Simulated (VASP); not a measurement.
A run of VASP 6.6.1:

File POSCAR:

```
HgTe
1.0
    4.6759071075      0.0000000000      0.0000000000
   -2.3379535538      4.0494543409      0.0000000000
    0.0000000000      0.0000000000     10.3836585041
Hg Te
3 3
Direct
    0.3089417144      0.3089417144      0.0000000000
    0.0000000000      0.6910582856      0.6666666667
    0.6910582856      0.0000000000      0.3333333333
    0.4888327553      0.4888327553      0.5000000000
    0.0000000000      0.5111672447      0.1666666667
    0.5111672447      0.0000000000      0.8333333333
```

The input INCAR.step1:

```
SYSTEM = HgTe
PREC = Accurate
ENCUT = 550
ISMEAR = 0
SIGMA = 0.01
LREAL = .FALSE.
LASPH = .TRUE.
NELM = 120
NBANDS = 36
GGA = PE
ALGO = Normal
EDIFF = 1E-5
LWAVE = .TRUE.
LCHARG = .FALSE.
GGA_COMPAT = .FALSE.
```

INCAR.step2

```
SYSTEM = HgTe
PREC = Accurate
ENCUT = 550
EDIFF = 1E-6
ISMEAR = 0
SIGMA = 0.01
LREAL = .FALSE.
LASPH = .TRUE.
NELM = 120
ALGO = Normal
ISIF = 2
LWAVE = .FALSE.
LCHARG = .TRUE.
METAGGA = R2SCAN
LMIXTAU = .TRUE.
LELF = .TRUE.
LVHAR = .TRUE.
NBANDS = 36
ISTART = 1
GGA_COMPAT = .FALSE.
```

Contents of KPOINTS:

```
Automatic mesh
0
G
  6 6 4
  0 0 0
```

Potentials or basis: VASP PAW PBE potentials, release 64 (Hg, Te).

Run with:

```sh
$ cat potpaw_PBE.64/Hg/POTCAR potpaw_PBE.64/Te/POTCAR > POTCAR
$ cp INCAR.step1 INCAR
$ mpirun -np 1 vasp_std > vasp.out
$ cp INCAR.step2 INCAR
$ mpirun -np 1 vasp_std > vasp.out
```

Hardware: 1 thread of Oxide Virtual Turin-like Processor (shared host).

Q: How long does it take, and how much memory?

A: Wall time 21 min on 1 thread of Oxide Virtual Turin-like Processor, with other jobs on the host, peak memory 0.4 GiB. Counts: k points 24.
